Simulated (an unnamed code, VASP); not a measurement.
Sn32O31: VASP beside the unnamed code

```xyz
63
Lattice="-6.7100 0.0000 -8.4439 -6.7100 0.0000 8.4439 6.7100 11.3482 0.0000" Properties=species:S:1:pos:R:3 pbc="T T T"
Sn   -6.7109    1.3197   -6.2361
Sn   -6.7127    6.9991   -2.0730
Sn   -3.3666    1.2960   -2.0334
Sn   -3.3314    7.0001   -6.3001
Sn   -3.3583    6.9830   -2.1068
Sn   -3.3755    7.0111    2.1382
Sn  -10.0556    1.2974   -2.0350
Sn  -10.0611    1.3108    2.1791
Sn   -0.0013    6.9776   -2.0759
Sn   -0.0001    6.7925    2.3343
Sn   -6.7104    1.2856   -2.0168
Sn   -6.7112    1.2992    2.1811
Sn   -6.7110    1.3046    6.4144
Sn   -6.7099    6.9659    2.1754
Sn   -3.3607    1.3095    2.1795
Sn   -3.3562    6.9850    6.3305
Sn    1.6754    4.3949    0.0628
Sn    1.6774   10.0357    4.2914
Sn   -1.6967    4.3493   -4.1823
Sn    5.0369   10.0506    0.0943
Sn   -1.6777   10.0317   -4.1554
Sn   -1.6753   10.0188    0.0925
Sn   -1.6014    4.4194    4.1148
Sn   -8.3894    4.3796    0.0247
Sn    1.6761   10.0315   -4.1569
Sn    1.6728   10.0175    0.0934
Sn   -5.1087    4.4213   -4.3189
Sn   -5.0346    4.3817    0.0332
Sn   -5.0139    4.3493    4.2585
Sn   -5.0380   10.0515    0.0944
Sn   -1.6793    4.4031    0.0704
Sn   -1.6800   10.0363    4.2915
O    -0.0007   10.7397    7.3588
O    -3.3434    5.0918   -1.1148
O     3.3557   10.7392    3.1206
O    -3.3515   10.7343   -1.0699
O    -3.3572   10.7406    3.1202
O    -3.3725    5.0996    7.3319
O    -3.3415    5.0692   -5.3868
O    -0.0006   10.7057   -1.0837
O    -0.0012   10.7277    3.1174
O    -6.7095    5.0845   -1.1342
O    -6.7102    5.0331    3.0910
O    -0.0025    5.0704   -1.1153
O    -0.0014   10.7386   -5.3239
O    -3.3669    5.0772    3.0550
O     3.3493   10.7327   -1.0688
O   -11.7535    0.6324    1.0197
O    -5.0529    6.2887   -3.2658
O    -8.3892    0.5994    5.2494
O    -8.3780    6.2956    0.9730
O    -1.6751    6.2766   -3.2553
O    -1.6587    6.3220    1.0173
O    -8.3827    0.5897   -3.1989
O    -8.3882    0.5996    1.0094
O    -5.0397    6.2738    5.1868
O     1.6537    6.3072    1.0268
O    -5.0386    0.5891   -3.1992
O    -5.0338    0.5986    1.0103
O    -5.0331    0.5990    5.2486
O    -5.0432    6.3013    0.9721
O    -1.6683    0.6318    1.0196
O    -1.6596    6.2825    5.1821
```

Alike in both runs: task single point; functional PBE; k mesh 1 × 1 × 1; occupations gaussian, width 0.05 eV; collinear spin.

```csv
,VASP,unnamed code
version,VASP 6.6.1,unnamed code
potentials or method,"VASP PAW PBE potentials, release 64 (Sn_d, O)","scalar-relativistic, plane waves, PAW"
plane-wave cutoff (eV),520,420
valence electrons in the cell,634,634
```

|  | VASP | unnamed code | unnamed code less VASP |
| --- | --- | --- | --- |
| gap on the k mesh at the Fermi level (eV) | 1.18 | 1.18 | +0.005 |
| rms of the force components (eV/Å) | 0.039 | 0.013 | -0.0257 |

Atom by atom the forces differ by 0.035 eV/Å (rms over components). The unnamed code's warnings: stability check not made.

How long it took:

|  | VASP | unnamed code |
| --- | --- | --- |
| wall time | not given | 44 s |
| run on | 1 MPI rank | 8 threads |
| processor | AMD EPYC 7R13 (Zen 3) | Arm Neoverse V1 |
| GPUs | 1 NVIDIA H100 GPU | none |
| launch command | `mpirun -np 1 vasp_gam > vasp.out` | `dft run input.yaml --threads 8 --pin off --max-ram 16384MiB --backend cpu --events-out ev --progress --plain --runs-dir out` |

Each time is that of a single run on a host shared with other jobs, which can slow it. A run may also have computed things that aren't shown. The unnamed code was a development build. These times show the scale of the cost.
